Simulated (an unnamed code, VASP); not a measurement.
Two plane-wave programs on LiSb2P2

Contents of INCAR:

```
SYSTEM = LiSb2P2
PREC     = Accurate       ! precision mode
ENCUT    = 600            ! plane-wave cutoff, eV
EDIFF    = 1E-7           ! SCF threshold, eV
ISMEAR   = 0              ! smearing method
SIGMA    = 0.1            ! smearing width, eV
LREAL    = .False.        ! projectors in reciprocal space
LASPH    = .True.         ! aspherical terms in the spheres
NELM     = 100            ! most SCF steps
ALGO     = Normal         ! electronic algorithm
ISIF     = 3              ! what is computed and relaxed
LWAVE    = .False.        ! write WAVECAR
LCHARG   = .False.        ! write CHGCAR
GGA      = PE             ! functional
IBRION   = 2              ! ionic algorithm
NSW      = 100            ! ionic steps
EDIFFG   = -0.01          ! ionic threshold
```

The input KPOINTS:

```
regular mesh
0
Gamma
  9 9 8
  0 0 0
```

File POSCAR:

```
LiSb2P2
1.0
    4.8247692971      0.0000000000      0.0000000000
   -2.4123846486      4.1783727787      0.0000000000
    0.0000000000      0.0000000000      5.6716286466
Li Sb P
1 2 2
Direct
    0.0000000000      0.0000000000      0.0000000000
    0.3333333333      0.6666666667      0.2603004874
    0.6666666667      0.3333333333      0.7396995126
    0.3333333333      0.6666666667      0.7652807450
    0.6666666667      0.3333333333      0.2347192550
```

Input for the unnamed code:

```yaml
crystal:
  lattice:
    - [4.8247692971, 0.0, 0.0]
    - [-2.4123846486, 4.1783727787, 0.0]
    - [0.0, 0.0, 5.6716286466]
  atoms:
    - { symbol: Li, position: [0.0, 0.0, 0.0] }
    - { symbol: Sb, position: [0.3333333333, 0.6666666667, 0.2603004874] }
    - { symbol: Sb, position: [0.6666666667, 0.3333333333, 0.7396995126] }
    - { symbol: P, position: [0.3333333333, 0.6666666667, 0.765280745] }
    - { symbol: P, position: [0.6666666667, 0.3333333333, 0.234719255] }
basis:
  ecutwfc: 420
kpoints:
  mp_grid: { grid: [9, 9, 8] }
hamiltonian:
  xc: pbe
scf:
  occupations: { method: gaussian, width: 0.1 }
output:
  forces: true
  stress: true
  eigenvalues: true
relax:
  adjacent_minimum: "off"
  f_tol: 0.01
  max_steps: 80
  cell: { stress_tol: 0.05 }
```

Change from the starting cell: species swapped into the CaAl2Ge2 type (P-3m1, No. 164).

Alike in both runs: task relaxation of cell and atoms; functional PBE; k mesh 9 × 9 × 8; occupations gaussian, width 0.1 eV; no spin polarisation.

|  | VASP | unnamed code |
| --- | --- | --- |
| version | VASP 6.6.1 | unnamed code |
| potentials or method | VASP PAW PBE potentials, release 64 (Li_sv, Sb, P) | scalar-relativistic, plane waves, PAW |
| plane-wave cutoff (eV) | 600 | 420 |
| valence electrons in the cell | 23 | 43 |

The unnamed code gave:

```
gap on the k mesh at the Fermi level, each at its own relaxed structure (eV)  : none
relaxed volume (Å³/atom)                                                      : 22.99
relaxed length of the cell vector where the two differ most in proportion (Å) : 5.647
```

Question: Which values does VASP return?

Answer: gap on the k mesh at the Fermi level, each at its own relaxed structure (eV): none; relaxed volume (Å³/atom): 22.96; relaxed length of the cell vector where the two differ most in proportion (Å): 5.642.

A gap of «none» marks a metal or a gap that the smearing closes. VASP's potentials hold 23 valence electrons a cell and the unnamed code's 43, so a difference there can come from the potentials and not from the codes.

Neither program's run includes spin-orbit coupling. Noted on VASP's run: the cutoff is under 1.25 times that of the potentials, so the pressure is a little rough.

Cost of the runs:

|  | unnamed code | VASP |
| --- | --- | --- |
| wall time | 95 s | not given |
| run on | 1 thread | 1 core |
| processor | Arm Neoverse V1 | Intel Xeon 6975P-C (Granite Rapids) |
| launch command | `dft run input.yaml --threads 1 --pin off --max-ram 2048MiB --backend cpu --events-out ev --progress --plain --runs-dir out` | `mpirun -np 1 vasp_std > vasp.out` |

Each time is that of a single run on a shared host, so it is rough. The unnamed code's time covers its whole relaxation, of 5 steps. The unnamed code was a development build. These times show the scale of the cost.
